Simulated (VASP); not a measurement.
# GeW (P4/nmm) in VASP: notebook, part 2 of 3

VASP 6.6.1.

### Step 4. Single point, PBE (16.02 Å³/atom)

INCAR reads:

```
SYSTEM = GeW
PREC = Accurate ; ENCUT = 520
EDIFF = 1E-6 ; ISMEAR = 0
SIGMA = 0.1 ; LREAL = .FALSE.
LASPH = .TRUE. ; NELM = 60
ALGO = Normal ; ISIF = 2
LWAVE = .FALSE. ; LCHARG = .FALSE.
GGA = PE ; NBANDS = 36
```

KPOINTS reads:

```
regular mesh
0
G
  12 12 6
  0 0 0
```

POSCAR reads:

```
GeW
1.0
    3.2945678574      0.0000000000      0.0000000000
    0.0000000000      3.2945678574      0.0000000000
    0.0000000000      0.0000000000      5.9024139781
Ge W
2 2
Direct
    0.5000000000      0.0000000000      0.3602554844
    0.0000000000      0.5000000000      0.6397445156
    0.5000000000      0.0000000000      0.8602569872
    0.0000000000      0.5000000000      0.1397430128
```

Started as:

```bash
> cat potpaw_PBE.64/Ge_d/POTCAR potpaw_PBE.64/W_sv/POTCAR > POTCAR
> mpirun -np 1 vasp_std > vasp.out
```

It took 1.8 min on 1 thread of AMD EPYC 9R45 (Zen 5), shared host; peak memory 0.31 GiB.

It converged, with:

| Property | Result |
| --- | --- |
| Free energy | -34.6281 eV |
| Pressure | -5.0 GPa |
| Largest force | 0.006 eV/Å |
| Band gap on the k mesh | zero (bands 28 and 29 overlap by 0.50 eV) |

Forces on the atoms (eV/Å):
```
Ge   0.000  0.000  0.006
Ge   0.000  0.000 -0.006
W    0.000  0.000 -0.006
W    0.000  0.000  0.006
```

Levels at points of the mesh, in eV from the Fermi level:
```csv
k point,band 25,band 26,band 27,band 28,band 29,band 30,band 31,band 32
"(0.00, 0.00, 0.00)",-1.63,-0.83,-0.08,0.36,0.36,1.72,1.72,2.23
"(0.50, 0.00, 0.00)",-2.12,-2.12,-0.52,-0.52,1.13,1.13,2.10,2.10
"(0.50, 0.50, 0.00)",-2.48,-2.48,-1.96,-1.96,0.84,0.84,2.78,2.78
"(0.00, 0.00, 0.50)",-1.31,-1.03,-0.82,-0.82,-0.07,0.43,2.44,4.19
"(0.50, 0.00, 0.50)",-2.31,-2.31,-0.47,-0.47,1.90,1.90,2.53,2.53
"(0.50, 0.50, 0.50)",-3.06,-3.06,-0.95,-0.95,2.34,2.34,2.78,2.78
```

Caveat: the cell stands under tension; spin-orbit coupling is left out, which moves the levels of the heavy elements.

### Step 5. Relaxation of cell and atoms, PBE

This run uses another cell than the first one, of 17.40 Å³/atom.

INCAR reads:

```
PREC = Accurate ; ENCUT = 600
EDIFF = 1E-6 ; ISMEAR = 0
SIGMA = 0.2 ; LREAL = F
LASPH = T ; NELM = 60
ALGO = Normal ; ISIF = 3
LWAVE = F ; LCHARG = F
GGA = PE ; IBRION = 2
NSW = 36 ; EDIFFG = -0.08
```

KPOINTS reads:

```
regular mesh
0
Gamma
  5 5 2
```

POSCAR reads:

```
GeW
1.0
    3.2500000000      0.0000000000      0.0000000000
    0.0000000000      3.2500000000      0.0000000000
    0.0000000000      0.0000000000     13.1800000000
Ge W
4 4
Direct
    0.5000000000      0.0000000000      0.6950000000
    0.0000000000      0.5000000000      0.5660000000
    0.0000000000      0.5000000000      0.3050000000
    0.5000000000      0.0000000000      0.4340000000
    0.5000000000      0.0000000000      0.9420000000
    0.0000000000      0.5000000000      0.0580000000
    0.0000000000      0.5000000000      0.8250000000
    0.5000000000      0.0000000000      0.1750000000
```

Potentials or basis: VASP PAW PBE potentials, release 64 (Ge_d, W_sv).

Started as:

```bash
> cat potpaw_PBE.64/Ge_d/POTCAR potpaw_PBE.64/W_sv/POTCAR > POTCAR
> mpirun -np 1 vasp_std > vasp.out
```

OUTCAR:

```text
PREC = Accurate
   ENCUT = 600
   EDIFF = 1E-6
   ISMEAR = 0
   LREAL = F
   LASPH = T
   NELM = 60
   ISIF = 3
   GGA = PE
   IBRION = 2
   NSW = 36
   EDIFFG = -0.08

 ion  position               nearest neighbor table
   1  0.500  0.000  0.695-   2 2.86   2 2.86   2 2.86   2 2.86   7 2.87   7 2.87   7 2.87   7 2.87

   2  0.000  0.500  0.566-   1 2.86   1 2.86   1 2.86   1 2.86   4 2.88   4 2.88   4 2.88   4 2.88

   3  0.000  0.500  0.305-   4 2.86   4 2.86   4 2.86   4 2.86   8 2.87   8 2.87   8 2.87   8 2.87

   4  0.500  0.000  0.434-   3 2.86   3 2.86   3 2.86   3 2.86   2 2.88   2 2.88   2 2.88   2 2.88

   5  0.500  0.000  0.942-   6 2.76   6 2.76   6 2.76   6 2.76   7 2.77   7 2.77   7 2.77   7 2.77
                             8 3.07
   6  0.000  0.500  0.058-   5 2.76   5 2.76   5 2.76   5 2.76   8 2.77   8 2.77   8 2.77   8 2.77
                             7 3.07
   7  0.000  0.500  0.825-   5 2.77   5 2.77   5 2.77   5 2.77   1 2.87   1 2.87   1 2.87   1 2.87
                             6 3.07
   8  0.500  0.000  0.175-   6 2.77   6 2.77   6 2.77   6 2.77   3 2.87   3 2.87   3 2.87   3 2.87
                             5 3.07

  LATTYP: Found a simple tetragonal cell.
 ALAT       =     3.2500000000
 C/A-ratio  =     4.0553846154

  Lattice vectors:

 A1 = (   3.2500000000,   0.0000000000,   0.0000000000)
 A2 = (   0.0000000000,   3.2500000000,   0.0000000000)
 A3 = (   0.0000000000,   0.0000000000,  13.1800000000)

Analysis of symmetry for initial positions (statically):
=====================================================================
 Subroutine PRICEL returns:
 Original cell was already a primitive cell.

 Routine SETGRP: Setting up the symmetry group for a
 simple tetragonal supercell.

 Subroutine GETGRP returns: Found 16 space group operations
 (whereof  8 operations were pure point group operations)
 out of a pool of 16 trial point group operations.

The static configuration has the point symmetry D_2d.
 The point group associated with its full space group is D_4h.

Analysis of symmetry for dynamics (positions and initial velocities):
=====================================================================
 Subroutine PRICEL returns:
 Original cell was already a primitive cell.

 Routine SETGRP: Setting up the symmetry group for a
 simple tetragonal supercell.

 Subroutine GETGRP returns: Found 16 space group operations
 (whereof  8 operations were pure point group operations)
 out of a pool of 16 trial point group operations.

The dynamic configuration has the point symmetry D_2d.
 The point group associated with its full space group is D_4h.

 Subroutine INISYM returns: Found 16 space group operations
 (whereof  8 operations are pure point group operations),
 and found     1 'primitive' translations

----------------------------------------------------------------------------------------

                                     Primitive cell

  volume of cell :     139.2138

  direct lattice vectors                    reciprocal lattice vectors
     3.250000000  0.000000000  0.000000000     0.307692308  0.000000000  0.000000000
     0.000000000  3.250000000  0.000000000     0.000000000  0.307692308  0.000000000
     0.000000000  0.000000000 13.180000000     0.000000000  0.000000000  0.075872534

  length of vectors
     3.250000000  3.250000000 13.180000000     0.307692308  0.307692308  0.075872534

[... 57 lines left out ...]
  0.400000  0.000000  0.500000      4.000000
  0.200000  0.200000  0.500000      4.000000
  0.400000  0.200000  0.500000      8.000000
  0.400000  0.400000  0.500000      4.000000
   k-points           NKPTS =     12   k-points in BZ     NKDIM =     12   number of bands    NBANDS=     67
   number of dos      NEDOS =    301   number of ions     NIONS =      8
   total plane-waves  NPLWV =  84672
   dimension x,y,z NGX =    28 NGY =   28 NGZ =  108
   dimension x,y,z NGXF=    56 NGYF=   56 NGZF=  216
   ions per type =               4   4
   NGX,Y,Z   is equivalent  to a cutoff of  14.32, 14.32, 13.62 a.u.
   NGXF,Y,Z  is equivalent  to a cutoff of  28.65, 28.65, 27.25 a.u.
 SYSTEM =  unknown system
   PREC   = accura    normal or accurate (medium, high low for compatibility)
   ISTART =      0    job   : 0-new  1-cont  2-samecut
   ICHARG =      2    charge: 1-file 2-atom 10-const
   ISPIN  =      1    spin polarized calculation?
   LNONCOLLINEAR =      F non collinear calculations
   LSORBIT =      F    spin-orbit coupling
   LASPH  =      T    aspherical Exc in radial PAW
   ENCUT  =  600.0 eV  44.10 Ry    6.64 a.u.   6.49  6.49 26.32*2*pi/ulx,y,z
   NELM   =     60;   NELMIN=  2; NELMDL= -5     # of ELM steps
   EDIFF  = 0.1E-05   stopping-criterion for ELM
   LREAL  =      F    real-space projection
   EDIFFG = -.8E-01   stopping-criterion for IOM
   NSW    =     36    number of steps for IOM
   IBRION =      2    ionic relax: 0-MD 1-quasi-New 2-CG
   NFREE  =      1    steps in history (QN), initial steepest desc. (CG)
   ISIF   =      3    stress and relaxation
   ISYM   =      2    0-nonsym 1-usesym 2-fastsym
   POTIM  = 0.5000    time-step for ionic-motion
   TEBEG  =    0.0;   TEEND  =   0.0 temperature during run
   PSTRESS=    0.0 pullay stress
   NELECT =     112.0000    total number of electrons
   NUPDOWN=      -1.0000    fix difference up-down
   EMIN   =  10.00;   EMAX   =-10.00  energy-range for DOS
   EFERMI =   0.00;   METHOD = LEGACY
   ISMEAR =     0;   SIGMA  =   0.20  broadening in eV -4-tet -1-fermi 0-gaus
   EFERMI_NEDOS =   21; number of points for ismear=-14 and -15
   IALGO  =     38    algorithm
   IMIX   =      4    mixing-type and parameters
     AMIX     =   0.40;   BMIX     =  1.00
     AMIX_MAG =   1.60;   BMIX_MAG =  1.00
  volume/ion in A,a.u.               =      17.40       117.43
  Fermi-wavevector in a.u.,A,eV,Ry     =   1.522603  2.877303 31.542674  2.318321
  Thomas-Fermi vector in A             =   2.631160
   LORBIT       =      0    0 simple, 1 ext, 2 COOP (PROOUT), +10 PAW based schemes
   GGA     = PE    functional components
   LHFCALC =     F    Hartree Fock is set to
   AEXX    =    0.0000 exact exchange contribution
   IVDW    =     0    specifies the selected vdW correction
   LEPSILON=     F    determine dielectric tensor
   LRPA    =     F    only Hartree local field effects (RPA)
 conjugate gradient relaxation of ions
 non-spin polarized calculation
 Gauss-broadening in eV      SIGMA  =   0.20
  energy-cutoff  :      600.00
  volume of cell :      139.21
 maximum number of plane-waves:      4700
 NGX is ok and might be reduce to    28

--------------------------------------- Ionic step        1  -------------------------------------------

 number of electron     112.0000037 magnetization

 Free energy of the ion-electron system (eV)
  ---------------------------------------------------
  ext. energy  EPLUGINS =         0.00000000
  ---------------------------------------------------
  free energy    TOTEN  =       -67.75230573 eV

  energy without entropy =      -67.67135017  energy(sigma->0) =      -67.71182795

------------------------ aborting loop because EDIFF is reached ----------------------------------------

  FORCE on cell =-STRESS in cart. coord.  units (eV):
  Direction    XX          YY          ZZ          XY          YZ          ZX
  --------------------------------------------------------------------------------------
  -------------------------------------------------------------------------------------
  Total       -4.1627278     -4.1627278     -5.5427683      0.0000000      0.0000000      0.0000000
  in kB      -47.9078263    -47.9078263    -63.7903777      0.0000000      0.0000000      0.0000000
  external PRESSURE =     -53.2020101 kB  Pullay stress =       0.0000000 kB
[... 107 lines left out ...]
  FREE ENERGIE OF THE ION-ELECTRON SYSTEM (eV)
  ---------------------------------------------------
  free  energy   TOTEN  =       -68.0429824283 eV

  energy  without entropy=      -67.9656452688  energy(sigma->0) =      -68.00431385

[... ionic steps 4 to 11 ...]

--------------------------------------- Ionic step       12  -------------------------------------------

 number of electron     112.0000059 magnetization

------------------------ aborting loop because EDIFF is reached ----------------------------------------
[... 79 lines left out ...]
--------------------------------------- Ionic step       14  -------------------------------------------

 number of electron     112.0000051 magnetization

 Free energy of the ion-electron system (eV)
  ---------------------------------------------------
  ext. energy  EPLUGINS =         0.00000000
  ---------------------------------------------------
  free energy    TOTEN  =       -68.32081966 eV

  energy without entropy =      -68.23413048  energy(sigma->0) =      -68.27747507

 E-fermi :   9.1042     XC(G=0): -12.5306

 val. band max:        9.0541018211   @ k =   0.4000   0.4000   0.5000
 cond. band min:       9.1632906889   @ k =   0.2000   0.0000   0.5000
 fundamental gap:      0.1091888678
 Fermi energy:         9.1042302164

 k-point     1 :       0.0000    0.0000    0.0000
  band No.  band energies     occupation
      1     -65.0440      2.00000
      2     -64.9527      2.00000
      3     -64.7799      2.00000
      4     -64.7766      2.00000
      5     -29.4249      2.00000
      6     -29.4179      2.00000
[... 864 lines left out ...]
  FREE ENERGIE OF THE ION-ELECTRON SYSTEM (eV)
  ---------------------------------------------------
  free  energy   TOTEN  =       -68.3208196567 eV

  energy  without entropy=      -68.2341304833  energy(sigma->0) =      -68.27747507

 reached required accuracy - stopping structural energy minimisation
```

Run time: 14 min. Hardware: 1 thread of AMD EPYC 9R45 (Zen 5), shared host; peak memory 0.32 GiB.

Results:

- Free energy: -68.3208 eV
- Relaxed volume: 16.92 Å³/atom
- Relaxed cell: a = 3.249 Å, b = 3.249 Å, c = 12.827 Å, α = 90.00°, β = 90.00°, γ = 90.00°
- Space group after relaxing (to 0.1 Å): P4/nmm (No. 129)
- Energy gained by relaxing: 71.1 meV/atom
- Ionic steps: 14
- Pressure after relaxing: -0.4 GPa
- Largest force after relaxing: 0.036 eV/Å
- Band gap on the k mesh: zero (bands 56 and 57 overlap by 1.54 eV)

Forces on the atoms (eV/Å):
```
Ge   0.000  0.000  0.012
Ge   0.000  0.000  0.007
Ge   0.000  0.000 -0.012
Ge   0.000  0.000 -0.007
W    0.000  0.000  0.019
W    0.000  0.000 -0.019
W    0.000  0.000  0.036
W    0.000  0.000 -0.036
```

The path:
| step | energy change (eV) | largest force (eV/Å) | pressure (GPa) | volume (Å³) |
| --- | --- | --- | --- | --- |
| 1 | 0.0000 | 1.6246 | -5.32 | 139.21 |
| 2 | -0.1798 | 1.3516 | 10.92 | 127.89 |
| 3 | -0.2907 | 1.0827 | 3.95 | 132.01 |
| 4 | -0.5084 | 0.7902 | 0.28 | 134.37 |
| 5 | -0.5087 | 0.8309 | 0.24 | 134.46 |
| 6 | -0.5553 | 0.2185 | -0.99 | 135.17 |
| 7 | -0.5571 | 0.2125 | -1.19 | 135.32 |
| 8 | -0.5538 | 0.1401 | 2.20 | 133.14 |
| 9 | -0.5624 | 0.1297 | 0.19 | 134.34 |
| 10 | -0.5649 | 0.0878 | 0.22 | 134.49 |
| 11 | -0.5670 | 0.0807 | 0.20 | 134.69 |
| 12 | -0.5659 | 0.2223 | 0.15 | 135.11 |
| 13 | -0.5674 | 0.1306 | 0.19 | 134.84 |
| 14 | -0.5685 | 0.0363 | -0.37 | 135.38 |

Final structure:
```
CELL_PARAMETERS angstrom
3.24870 0.00000 0.00000
0.00000 3.24870 0.00000
0.00000 0.00000 12.82713
ATOMIC_POSITIONS crystal
Ge 0.50000 0.00000 0.71010
Ge 0.00000 0.50000 0.56660
Ge 0.00000 0.50000 0.28990
Ge 0.50000 0.00000 0.43340
W 0.50000 0.00000 0.93858
W 0.00000 0.50000 0.06142
W 0.00000 0.50000 0.81893
W 0.50000 0.00000 0.18107
```

Levels at points of the mesh, in eV from the Fermi level:
| k point | band 53 | band 54 | band 55 | band 56 | band 57 | band 58 |
| --- | --- | --- | --- | --- | --- | --- |
| (0.00, 0.00, 0.00) | -0.59 | -0.59 | 0.24 | 1.06 | 1.06 | 1.13 |
| (0.00, 0.00, 0.50) | -0.47 | -0.47 | 0.24 | 0.61 | 0.61 | 1.13 |

Caveat: the k points lie up to 0.39 Å⁻¹ apart in the final cell, too coarse for converged energies and pressures of a metal; spin-orbit coupling is left out, which moves the levels of the heavy elements; the relaxation stopped at a loose force limit of 0.08 eV/Å, so its end isn't a converged minimum.

### Step 6. Single point, PBE

INCAR reads:

```
SYSTEM = GeW
  ALGO = Normal
  EDIFF = 1E-6
  ENCUT = 500
  GGA = PE
  GGA_COMPAT = .False.
  ISIF = 2
  ISMEAR = 0
  LASPH = .True.
  LCHARG = .False.
  LREAL = .False.
  LWAVE = .False.
  NBANDS = 36
  NELM = 120
  PREC = Accurate
  SIGMA = 0.2
```

KPOINTS reads:

```
k-points
0
Gamma
  6 6 3
  0 0 0
```

POSCAR reads:

```
GeW
1.0
    3.2587300609      0.0000000000      0.0000000000
    0.0000000000      3.2587300609      0.0000000000
    0.0000000000      0.0000000000      5.8502052045
Ge W
2 2
Direct
    0.5000000000      0.0000000000      0.3634486389
    0.0000000000      0.5000000000      0.6365513611
    0.5000000000      0.0000000000      0.8576441460
    0.0000000000      0.5000000000      0.1423558540
```

Potentials or basis: VASP PAW PBE potentials, release 64 (Ge_d, W_sv).

Started as:

```bash
> cat potpaw_PBE.64/Ge_d/POTCAR potpaw_PBE.64/W_sv/POTCAR > POTCAR
> mpirun -np 1 vasp_std > vasp.out
```

OUTCAR:

```text
SYSTEM = GeW
   EDIFF = 1E-6
   ENCUT = 500
   GGA = PE
   ISIF = 2
   ISMEAR = 0
   LASPH = .True.
   LREAL = .False.
   NELM = 120
   PREC = Accurate

 ion  position               nearest neighbor table
   1  0.500  0.000  0.363-   4 2.64   4 2.64   4 2.64   4 2.64   2 2.80   2 2.80   2 2.80   2 2.80
                             3 2.89   3 2.96
   2  0.000  0.500  0.637-   3 2.64   3 2.64   3 2.64   3 2.64   1 2.80   1 2.80   1 2.80   1 2.80
                             4 2.89   4 2.96
[... 982 lines left out ...]
  --------------------------------------------------------------------------------------
  -------------------------------------------------------------------------------------
  Total        0.0340068      0.0340068      0.1835634      0.0000000     -0.0000000      0.0000000
  in kB        0.8770185      0.8770185      4.7340059      0.0000000     -0.0000000      0.0000000
  external PRESSURE =       2.1626810 kB  Pullay stress =       0.0000000 kB

 VOLUME and BASIS-vectors are now :
 -----------------------------------------------------------------------------
  energy-cutoff  :      500.00
  volume of cell :       62.13
      direct lattice vectors                 reciprocal lattice vectors
     3.258730061  0.000000000  0.000000000     0.306868007  0.000000000  0.000000000
     0.000000000  3.258730061  0.000000000     0.000000000  0.306868007  0.000000000
     0.000000000  0.000000000  5.850205204     0.000000000  0.000000000  0.170934175

 POSITION                                       TOTAL-FORCE (eV/Angst)
 -----------------------------------------------------------------------------------
      1.62937      0.00000      2.12625         0.000000      0.000000      0.054376
      0.00000      1.62937      3.72396        -0.000000     -0.000000     -0.054376
      1.62937      0.00000      5.01739        -0.000000      0.000000      0.030712
      0.00000      1.62937      0.83281         0.000000      0.000000     -0.030712
 -----------------------------------------------------------------------------------
    total drift:                                0.000000      0.000000      0.000000

  FREE ENERGIE OF THE ION-ELECTRON SYSTEM (eV)
  ---------------------------------------------------
  free  energy   TOTEN  =       -34.6396655239 eV

  energy  without entropy=      -34.6225511582  energy(sigma->0) =      -34.63110834
```

stdout:

```text
POSCAR found type information on POSCAR GeW
 POSCAR found :  2 types and       4 ions
 scaLAPACK will be used
 LDA part: xc-table for (Slater+PW92), standard interpolation
 POSCAR, INCAR and KPOINTS ok, starting setup
 FFT: planning ... GRIDC
 FFT: planning ... GRID_SOFT
 FFT: planning ... GRID
 WAVECAR not read
 entering main loop
```

Wall time 27 s (1 thread of Intel Xeon 8481C, shared host); peak memory 0.19 GiB.

What came out:

```
Free energy            : -34.6397 eV
Pressure               : 0.2 GPa
Largest force          : 0.054 eV/Å
Band gap on the k mesh : zero (bands 28 and 29 overlap by 0.70 eV)
```

Forces in eV/Å, atoms in the order of the input:
```
Ge   0.000  0.000  0.054
Ge   0.000  0.000 -0.054
W    0.000  0.000  0.031
W    0.000  0.000 -0.031
```

Stress tensor (GPa, compression positive):
```
0.09 0.00 0.00
0.00 0.09 0.00
0.00 0.00 0.47
```

Caveat: spin-orbit coupling is left out, which moves the levels of the heavy elements.

### Step 7. Single point, PBE

INCAR reads:

```
ALGO = Normal ; EDIFF = 1E-6
ENCUT = 500 ; GGA = PE
GGA_COMPAT = F ; ISIF = 2
ISMEAR = 0 ; LASPH = T
LCHARG = F ; LREAL = F
LWAVE = F ; NBANDS = 36
NELM = 120 ; PREC = Accurate
SIGMA = 0.2
```

KPOINTS reads:

```
k-points
0
Gamma
  5 5 4
```

POSCAR reads:

```
GeW
1.0
    3.7561958210      0.0000000000      0.0000000000
    0.0000000000      3.7561958210      0.0000000000
    0.0000000000      0.0000000000      5.1931765555
Ge W
2 2
Direct
    0.5000000000      0.0000000000      0.6219627701
    0.0000000000      0.5000000000      0.3780372299
    0.0000000000      0.0000000000      0.0000000000
    0.5000000000      0.5000000000      0.0000000000
```

Started as:

```bash
> cat potpaw_PBE.64/Ge_d/POTCAR potpaw_PBE.64/W_sv/POTCAR > POTCAR
> mpirun -np 1 vasp_std > vasp.out
```

Run time: 32 s. Hardware: 1 thread of Intel Xeon 8481C, shared host; peak memory 0.19 GiB.

It converged, with:

| Item | Value |
| --- | --- |
| Free energy | -31.6038 eV |
| Pressure | -0.1 GPa |
| Largest force | 0.018 eV/Å |
| Band gap on the k mesh | zero (bands 28 and 29 overlap by 2.18 eV) |

Forces on the atoms (eV/Å):
```
Ge   0.000  0.000 -0.018
Ge   0.000  0.000  0.018
W    0.000  0.000  0.000
W    0.000  0.000  0.000
```

Stress tensor (GPa, compression positive):
```
-0.31  0.00  0.00
 0.00 -0.31  0.00
 0.00  0.00  0.21
```

Levels at points of the mesh, in eV from the Fermi level:
| k point | band 23 | band 24 | band 25 | band 26 | band 27 | band 28 | band 29 | band 30 | band 31 | band 32 |
| --- | --- | --- | --- | --- | --- | --- | --- | --- | --- | --- |
| (0.00, 0.00, 0.00) | -3.65 | -2.50 | -2.50 | -0.84 | -0.84 | 0.10 | 0.14 | 0.48 | 2.59 | 2.59 |
| (0.00, 0.00, 0.50) | -3.76 | -3.39 | -3.39 | -0.53 | 0.88 | 1.58 | 1.58 | 1.92 | 2.72 | 2.72 |

Caveat: spin-orbit coupling is left out, which moves the levels of the heavy elements.

(Continued in part 3 of 3.)

The gap in the log of VASP goes by the Fermi energy; the results here count the filled bands.